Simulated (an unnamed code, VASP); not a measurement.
# One calculation of SiC, two programs

```
Si C
1.0
     3.09500    0.00000    0.00000
    -1.54750    2.68035    0.00000
     0.00000    0.00000   15.17000
Si C
6 6
Direct
  0.00000 0.00000 0.12500
  0.00000 0.00000 0.62500
  0.33333 0.66667 0.29170
  0.66667 0.33333 0.79170
  0.33333 0.66667 0.95830
  0.66667 0.33333 0.45830
  0.00000 0.00000 0.00000
  0.00000 0.00000 0.50000
  0.33333 0.66667 0.16670
  0.66667 0.33333 0.66670
  0.33333 0.66667 0.83330
  0.66667 0.33333 0.33330
```

Alike in both runs: task relaxation of cell and atoms; functional LDA; k mesh 10 × 10 × 2; no spin polarisation.

|  | VASP | unnamed code |
| --- | --- | --- |
| version | VASP 6.6.1 | unnamed code |
| potentials or method | VASP PAW LDA potentials, release 64 (Si, C) | scalar-relativistic, plane waves, PAW |
| plane-wave cutoff (eV) | 600 | 420 |
| occupations | gaussian, width 0.01 eV | fixed |
| valence electrons in the cell | 48 | 48 |

```tsv
	VASP	unnamed code	unnamed code less VASP
gap on the k mesh at the Fermi level, each at its own relaxed structure (eV)	1.97	1.98	+0.010
relaxed volume (Å³/atom)	10.15	10.14	-0.010
relaxed length of the cell vector where the two differ most in proportion (Å)	15.016	15.011	-0.0051
```

LDA's correlation is that of Perdew and Zunger in VASP and of Perdew and Wang (1992) in the unnamed code.

Time and hardware:

- unnamed code: 20 s of wall time on 8 threads of an Arm Neoverse V1, started by `dft run input.yaml --threads 8 --pin off --max-ram 20480MiB --backend cpu --events-out ev --progress --plain --runs-dir out`.

Each time is that of a single run on a host shared with other jobs, which can slow it. The unnamed code's time covers its whole relaxation, of 8 steps. The unnamed code was a development build.
